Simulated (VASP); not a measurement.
Wanted: the native input for a VASP 6.6.1 run.

```yaml
Task: single point
Functional: PBEsol
Potentials_or_basis: VASP PAW PBE potentials, release 64 (Sn_d)
Cutoff: 520 eV
k_mesh: 4 × 4 × 4
Occupations: gaussian, width 0.1 eV
Spin: no spin polarisation
Dipole_correction: no
Further_INCAR_settings: ALGO = Normal; EDIFF = 1e-07; NBANDS = 21
```

The structure of Sn lies in POSCAR:

```
Sn
1.0
    0.0000000000      3.2701710831      3.2701710831
    3.2701710831      0.0000000000      3.2701710831
    3.2701710831      3.2701710831      0.0000000000
Sn
2
Direct
    0.0000000000      0.0000000000      0.0000000000
    0.2500000000      0.2500000000      0.2500000000
```

This isn't the form of Sn at room conditions, which is tetragonal (white tin).

The input as run:

INCAR

```
  ALGO = Normal
  EDIFF = 1E-7
  ENCUT = 520
  GGA = PS
  ISIF = 2
  ISMEAR = 0
  LASPH = True
  LCHARG = True
  LELF = True
  LREAL = False
  LVHAR = True
  LWAVE = False
  NBANDS = 21
  NELM = 80
  PREC = Accurate
  SIGMA = 0.1
```

KPOINTS

```
k-points
0
Gamma
  4 4 4
```

Potentials or basis: VASP PAW PBE potentials, release 64 (Sn_d).

Command:

```sh
$ cat potpaw_PBE.64/Sn_d/POTCAR > POTCAR
$ mpirun -np 1 vasp_std > vasp.out
```

Results of the run:

- Pressure: 0.6 GPa
- Band gap on the k mesh: zero (bands 14 and 15 overlap by 0.20 eV)

Caveat: the k points lie up to 0.42 Å⁻¹ apart; the PAW data sets were made with another functional, which shifts forces and pressure a little; spin-orbit coupling is left out, which moves the levels of the heavy elements.

Wall time 14 s on 1 thread of Intel(R) Xeon(R) Platinum 8488C (Sapphire Rapids) (shared host), peak memory 0.19 GiB.
